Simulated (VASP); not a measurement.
Set up this calculation in VASP 6.6.1, as the native input.

```yaml
Task: single point
Functional: PBE
Potentials_or_basis: VASP PAW PBE potentials, release 64 (Cr_pv)
Cutoff: 520 eV
k_mesh: 38 × 38 × 38
Occupations: gaussian, width 0.1 eV
Spin: no spin polarisation
Dipole_correction: no
Further_INCAR_settings: ALGO = Fast; EDIFF = 1e-06; NBANDS = 19
```

The structure of Cr lies in POSCAR:

```
Cr
1.0
    2.8480457819      0.0000000000      0.0000000000
    0.0000000000      2.8480457819      0.0000000000
    0.0000000000      0.0000000000      2.8480457819
Cr
2
Direct
    0.0000000000      0.0000000000      0.0000000000
    0.5000000000      0.5000000000      0.5000000000
```

The input as run:

INCAR

```
SYSTEM = Cr
  PREC = Accurate
  ENCUT = 520
  EDIFF = 1E-6
  ISMEAR = 0
  SIGMA = 0.1
  LREAL = .FALSE.
  LASPH = .TRUE.
  NELM = 100
  ALGO = Fast
  ISIF = 2
  LWAVE = .FALSE.
  LCHARG = .FALSE.
  GGA = PE
  NBANDS = 19
```

KPOINTS

```
regular mesh
0
G
  38 38 38
  0 0 0
```

Potentials or basis: VASP PAW PBE potentials, release 64 (Cr_pv).

Launch:

```bash
$ cat potpaw_PBE.64/Cr_pv/POTCAR > POTCAR
$ mpirun -np 1 vasp_std > vasp.out
```

Results of the run:

- Pressure: -0.4 GPa
- Band gap on the k mesh: zero (bands 12 and 13 overlap by 1.52 eV)

Caveat: the run has no spin polarisation.

Wall time 3.6 min on 1 thread of Intel(R) Xeon(R) 6975P-C (Granite Rapids) (shared host), peak memory 0.58 GiB.
